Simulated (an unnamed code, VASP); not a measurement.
One calculation of ZnSnP2, two programs

```xyz
8
Lattice="-2.8512 2.8512 5.7170 2.8512 -2.8512 5.7170 2.8512 2.8512 -5.7170" Properties=species:S:1:pos:R:3 pbc="T T T"
Zn    0.0000    2.8512    2.8585
Zn    0.0000    0.0000    0.0000
Sn    2.8512    0.0000    2.8585
Sn    0.0000    0.0000    5.7170
P     1.2989    1.4256    1.4292
P    -1.4256    1.5523    4.2877
P     4.2768    1.2989   -1.4292
P     1.5523    1.4256    7.1462
```

Alike in both runs: functional PBE; k mesh 8 × 8 × 8; occupations gaussian, width 0.02 eV; no spin polarisation.

The unnamed code relaxed the structure, and its values are those at the end. VASP's run is a single point on that final structure, the one shown.

|  | VASP | unnamed code |
| --- | --- | --- |
| version | VASP 6.6.1 | unnamed code |
| potentials or method | VASP PAW PBE potentials, release 64 (Zn, Sn_d, P) | scalar-relativistic, plane waves, PAW |
| plane-wave cutoff (eV) | 500 | 420 |
| valence electrons in the cell | 72 | 72 |

|  | VASP | unnamed code | unnamed code less VASP |
| --- | --- | --- | --- |
| gap on the k mesh at the Fermi level (eV) | 0.69 | 0.68 | -0.008 |
| least direct gap on the mesh (eV) | 0.69 | 0.68 | -0.008 |
| pressure (GPa) | 0.0 | 0.0 | -0.01 |
| rms of the force components (eV/Å) | 0.009 | 0.000 | -0.0092 |

How long it took:

|  | unnamed code | VASP |
| --- | --- | --- |
| wall time | 45 s | not given |
| run on | 4 threads | 1 core |
| processor | Intel Xeon Platinum 8375C (Ice Lake) | Intel Xeon Platinum 8259CL (Skylake/Cascade Lake) |
| launch command | `dft run input.yaml --threads 4 --pin off --max-ram 10240MiB --backend cpu --events-out ev --progress --plain --runs-dir out` | `mpirun -np 1 vasp_std > vasp.out` |

Each run was timed once on a host shared with other jobs, which can slow it. The unnamed code's time covers its whole relaxation, of 5 steps. The unnamed code was a development build. These times show the scale of the cost.
